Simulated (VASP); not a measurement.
Input of a VASP 6.6.1 run:

The input INCAR:

```
SYSTEM = Te2Mo
PREC = Accurate
ENCUT = 520
EDIFF = 1E-6
ISMEAR = 0
SIGMA = 0.01
LREAL = .FALSE.
LASPH = .TRUE.
NELM = 60
ALGO = Normal
ISIF = 2
LWAVE = .FALSE.
LCHARG = .FALSE.
GGA = CA
NBANDS = 35
```

Contents of KPOINTS:

```
Automatic mesh
0
G
  9 9 2
  0 0 0
```

Contents of POSCAR:

```
Te2Mo
1.0
    3.4730397830      0.0000000000      0.0000000000
   -1.7365198915      3.0077406805      0.0000000000
    0.0000000000      0.0000000000     13.7729284451
Te Mo
4 2
Direct
    0.3333333333      0.6666666667      0.6195846850
    0.6666666667      0.3333333333      0.1195846850
    0.6666666667      0.3333333333      0.3804153150
    0.3333333333      0.6666666667      0.8804153150
    0.3333333333      0.6666666667      0.2500000000
    0.6666666667      0.3333333333      0.7500000000
```

Potentials or basis: VASP PAW LDA potentials, release 64 (Te, Mo_sv).

Run with:

```console
$ cat potpaw_LDA.64/Te/POTCAR potpaw_LDA.64/Mo_sv/POTCAR > POTCAR
$ mpirun -np 1 vasp_std > vasp.out
```

Predict the band gap on the k mesh.

0.71 eV (least direct gap 1.10 eV).

What does it give for the pressure?

0.3 GPa.

Estimate the largest force.

0.056 eV/Å.

Forces on the atoms (eV/Å):
```
Te   0.000  0.000 -0.056
Te   0.000  0.000 -0.056
Te   0.000  0.000  0.056
Te   0.000  0.000  0.056
Mo   0.000  0.000  0.000
Mo   0.000  0.000  0.000
```

Caveat: spin-orbit coupling is left out, which moves the levels of the heavy elements. A k mesh can miss the band edges.

Timing: the LDA single point behind this (6 atoms in its input) took 93 s of wall time on one MPI rank of Intel Xeon Platinum 8488C (Sapphire Rapids). The host was shared, so the time is rough.
